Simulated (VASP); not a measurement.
# TiAl3 (Immm) in VASP: notebook, part 2 of 2

VASP 6.6.1. The steps go on from the part before.

## 3. Single point, PBE (normal strain along x -0.0367, normal strain along y +0.1100)

INCAR

```
PREC = Accurate ; ENCUT = 520
EDIFF = 1E-7 ; ISMEAR = 0
SIGMA = 0.15 ; LREAL = F
LASPH = T ; NELM = 60
ALGO = Fast ; ISIF = 2
LWAVE = F ; LCHARG = F
GGA = PE ; NBANDS = 18
```

KPOINTS

```
regular mesh
0
Gamma
  14 14 14
```

POSCAR

```
TiAl3
1.0
   -1.8520203317      2.1340626681      4.3111351100
    1.8520203317     -2.1340626681      4.3111351100
    1.8520203317      2.1340626681     -4.3111351100
Ti Al
1 3
Direct
    0.0000000000      0.0000000000      0.0000000000
    0.5000000000      0.5000000000      0.0000000000
    0.7500000000      0.2500000000      0.5000000000
    0.2500000000      0.7500000000      0.5000000000
```

Potentials or basis: VASP PAW PBE potentials, release 64 (Ti_sv, Al).

Started as:

```bash
$ cat potpaw_PBE.64/Ti_sv/POTCAR potpaw_PBE.64/Al/POTCAR > POTCAR
$ mpirun -np 1 vasp_std > vasp.out
```

OUTCAR:

```text
PREC = Accurate
   ENCUT = 520
   EDIFF = 1E-7
   ISMEAR = 0
   LREAL = F
   LASPH = T
   NELM = 60
   ISIF = 2
   GGA = PE

 ion  position               nearest neighbor table
   1  0.000  0.000  0.000-   2 2.83   2 2.83   2 2.83   2 2.83   4 2.84   3 2.84   3 2.84   4 2.84
                             4 3.03   3 3.03   4 3.03   3 3.03
   2  0.500  0.500  0.000-   1 2.83   1 2.83   1 2.83   1 2.83   3 2.84   4 2.84   4 2.84   3 2.84
                             3 3.03   4 3.03   4 3.03   3 3.03
   3  0.750  0.250  0.500-   4 2.83   4 2.83   4 2.83   4 2.83   1 2.84   2 2.84   2 2.84   1 2.84
                             1 3.03   2 3.03   2 3.03   1 3.03
   4  0.250  0.750  0.500-   3 2.83   3 2.83   3 2.83   3 2.83   2 2.84   1 2.84   1 2.84   2 2.84
                             2 3.03   1 3.03   2 3.03   1 3.03

  LATTYP: Found a body centered orthorhombic cell.
 ALAT       =     3.7040406634
 B/A-ratio  =     1.1522890065
 C/A-ratio  =     2.3278011781

  Lattice vectors:

 A1 = (  -1.8520203317,   2.1340626681,   4.3111351100)
 A2 = (   1.8520203317,  -2.1340626681,   4.3111351100)
 A3 = (   1.8520203317,   2.1340626681,  -4.3111351100)

Analysis of symmetry for initial positions (statically):
=====================================================================
 Subroutine PRICEL returns:
 Original cell was already a primitive cell.

 Routine SETGRP: Setting up the symmetry group for a
 body centered orthorhombic supercell.

 Subroutine GETGRP returns: Found  8 space group operations
 (whereof  8 operations were pure point group operations)
 out of a pool of  8 trial point group operations.

The static configuration has the point symmetry D_2h.

Analysis of symmetry for dynamics (positions and initial velocities):
=====================================================================
 Subroutine PRICEL returns:
 Original cell was already a primitive cell.

 Routine SETGRP: Setting up the symmetry group for a
[... 130 lines left out ...]
     AMIX_MAG =   1.60;   BMIX_MAG =  1.00
  volume/ion in A,a.u.               =      17.04       114.98
  Fermi-wavevector in a.u.,A,eV,Ry     =   1.105723  2.089514 16.634806  1.222624
  Thomas-Fermi vector in A             =   2.242214
   LORBIT       =      0    0 simple, 1 ext, 2 COOP (PROOUT), +10 PAW based schemes
   GGA     = PE    functional components
   LHFCALC =     F    Hartree Fock is set to
   AEXX    =    0.0000 exact exchange contribution
   IVDW    =     0    specifies the selected vdW correction
   LEPSILON=     F    determine dielectric tensor
   LRPA    =     F    only Hartree local field effects (RPA)
 non-spin polarized calculation
 RMM-DIIS sequential band-by-band and
 Gauss-broadening in eV      SIGMA  =   0.15
  energy-cutoff  :      520.00
  volume of cell :       68.16
 maximum number of plane-waves:      1854
   NGX = 19   NGY = 19   NGZ = 19

 number of electron      21.0000000 magnetization

 Free energy of the ion-electron system (eV)
  ---------------------------------------------------
  ext. energy  EPLUGINS =         0.00000000
  ---------------------------------------------------
  free energy    TOTEN  =       -20.32977970 eV

  energy without entropy =      -20.30598094  energy(sigma->0) =      -20.31788032

 E-fermi :   7.5920     XC(G=0): -10.4549

 val. band max:        7.5909557662   @ k =   0.4286  -0.2143   0.0714
 cond. band min:       7.5944366710   @ k =  -0.1429  -0.2857   0.1429
 fundamental gap:      0.0034809048
 Fermi energy:         7.5920114823

 k-point     1 :       0.0000    0.0000    0.0000
  band No.  band energies     occupation
      1     -49.1312      2.00000
      2     -25.4927      2.00000
      3     -25.3785      2.00000
      4     -25.3343      2.00000
      5      -2.1667      2.00000
      6       4.9001      2.00000
[... 481 lines left out ...]
      5      -1.8076      2.00000
      6       3.9208      2.00000
[... 10 lines left out ...]
     17      11.3585      0.00000
     18      12.5607      0.00000

 [... further k-points ...]

------------------------ aborting loop because EDIFF is reached ----------------------------------------

  FORCE on cell =-STRESS in cart. coord.  units (eV):
  Direction    XX          YY          ZZ          XY          YZ          ZX
  --------------------------------------------------------------------------------------
  -------------------------------------------------------------------------------------
  Total       -0.4193384     -6.5827761     -0.3347942      0.0000000      0.0000000      0.0000000
  in kB       -9.8575893   -154.7444642     -7.8701673      0.0000000      0.0000000      0.0000000
  external PRESSURE =     -57.4907403 kB  Pullay stress =       0.0000000 kB

 VOLUME and BASIS-vectors are now :
 -----------------------------------------------------------------------------
  energy-cutoff  :      520.00
  volume of cell :       68.16
      direct lattice vectors                 reciprocal lattice vectors
    -1.852020332  2.134062668  4.311135110     0.000000000  0.234294900  0.115978736
     1.852020332 -2.134062668  4.311135110     0.269975438  0.000000000  0.115978736
     1.852020332  2.134062668 -4.311135110     0.269975438  0.234294900  0.000000000

 POSITION                                       TOTAL-FORCE (eV/Angst)
 -----------------------------------------------------------------------------------
      0.00000      0.00000      0.00000         0.000000      0.000000      0.000000
      0.00000      0.00000      4.31114         0.000000      0.000000     -0.000000
      0.00000      2.13406      2.15557         0.000000     -0.000000      0.078603
      1.85202      0.00000      2.15557        -0.000000      0.000000     -0.078603
 -----------------------------------------------------------------------------------
    total drift:                               -0.000000     -0.000000     -0.000000

  FREE ENERGIE OF THE ION-ELECTRON SYSTEM (eV)
  ---------------------------------------------------
  free  energy   TOTEN  =       -20.3297796968 eV

  energy  without entropy=      -20.3059809366  energy(sigma->0) =      -20.31788032
```

stdout:

```text
POSCAR found type information on POSCAR TiAl
 POSCAR found :  2 types and       4 ions
 scaLAPACK will be used
[... 57 lines left out ...]
 num prob  num prob  num prob  num prob RMM:  36    -0.203297794949E+02   -0.17475E-06   -0.16461E-06 14762   0.310E-03    0.505E-05
 num prob  num prob  num prob  num prob  num prob  num prob  num prob  num prob RMM:  37    -0.203297796093E+02   -0.11445E-06   -0.12208E-06 14054   0.249E-03    0.742E-05
 num prob  num prob  num prob  num prob  num prob  num prob  num prob  num prob  num prob  num prob  num prob  num prob  num prob  num prob  num prob  num prob  num prob  num prob  num prob WARNING in EDDRMM: call to ZHEGV failed, returncode =   6  3     12
 num prob  num prob  num prob  num prob  num prob  num prob  num prob  num prob  num prob  num prob  num prob  num prob  num prob  num prob  num prob  num prob  num prob  num prob  num prob  num prob  num prob  num prob  num prob RMM:  38    -0.203297796968E+02   -0.87471E-07   -0.97400E-07 13319   0.211E-03
```

Run time: 17 min. Hardware: 1 thread of Intel Xeon 6975P-C (Granite Rapids), shared host; peak memory 0.63 GiB.

Results:

- Free energy: -20.3298 eV
- Pressure: -5.7 GPa
- Largest force: 0.079 eV/Å
- Band gap on the k mesh: zero (an odd number of electrons rules out a gap without spin polarisation)

Forces on the atoms (eV/Å):
```
Ti   0.000  0.000  0.000
Al   0.000  0.000  0.000
Al   0.000  0.000  0.079
Al   0.000  0.000 -0.079
```

Caveat: the cell differs from its parent crystal (normal strain along x -0.0367, normal strain along y +0.1100); the stress differs along the axes, from -15 to -1 GPa.
